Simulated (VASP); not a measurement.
Here is a VASP 6.6.1 calculation.

File INCAR:

```
SYSTEM = Si7B
PREC = Accurate ; ENCUT = 500
EDIFF = 1E-6 ; ISMEAR = 0
SIGMA = 0.2 ; LREAL = .False.
LASPH = .True. ; NELM = 120
ALGO = Normal ; ISIF = 2
LWAVE = .False. ; LCHARG = .False.
GGA = PE ; NBANDS = 26
GGA_COMPAT = .False.
```

File KPOINTS:

```
regular mesh
0
Gamma
  3 3 3
  0 0 0
```

The input POSCAR:

```
Si7B
1.0
    6.7800363927      0.0000000000      0.0000000000
    0.0000000000      6.7800363927      0.0000000000
    0.0000000000      0.0000000000      6.7800363927
Si B
7 1
Direct
    0.8358436017      0.5000000000      0.5000000000
    0.1641563983      0.5000000000      0.5000000000
    0.5000000000      0.8358436017      0.5000000000
    0.5000000000      0.1641563983      0.5000000000
    0.5000000000      0.5000000000      0.8358436017
    0.5000000000      0.5000000000      0.1641563983
    0.5000000000      0.5000000000      0.5000000000
    0.0000000000      0.0000000000      0.0000000000
```

Potentials or basis: VASP PAW PBE potentials, release 64 (Si, B).

Launch:

```bash
$ cat potpaw_PBE.64/Si/POTCAR potpaw_PBE.64/B/POTCAR > POTCAR
$ mpirun -np 1 vasp_std > vasp.out
```

Problem. What does it give for the band gap on the k mesh?

Solution. Zero (an odd number of electrons rules out a gap without spin polarisation).

Problem. What does it give for the largest force?

Solution. 0.082 eV/Å.

Forces on the atoms (eV/Å):
```
Si   0.082  0.000  0.000
Si  -0.082  0.000  0.000
Si   0.000  0.082  0.000
Si   0.000 -0.082  0.000
Si   0.000  0.000  0.082
Si   0.000  0.000 -0.082
Si   0.000  0.000  0.000
B    0.000  0.000  0.000
```

Caveat: an odd number of electrons without spin polarisation forces a metal; a magnetic or distorted state may lie lower.

Time and hardware: the PBE single point behind this (8 atoms in its input) took 45 s on one MPI rank of Intel Xeon 8481C. The host was shared with other jobs.
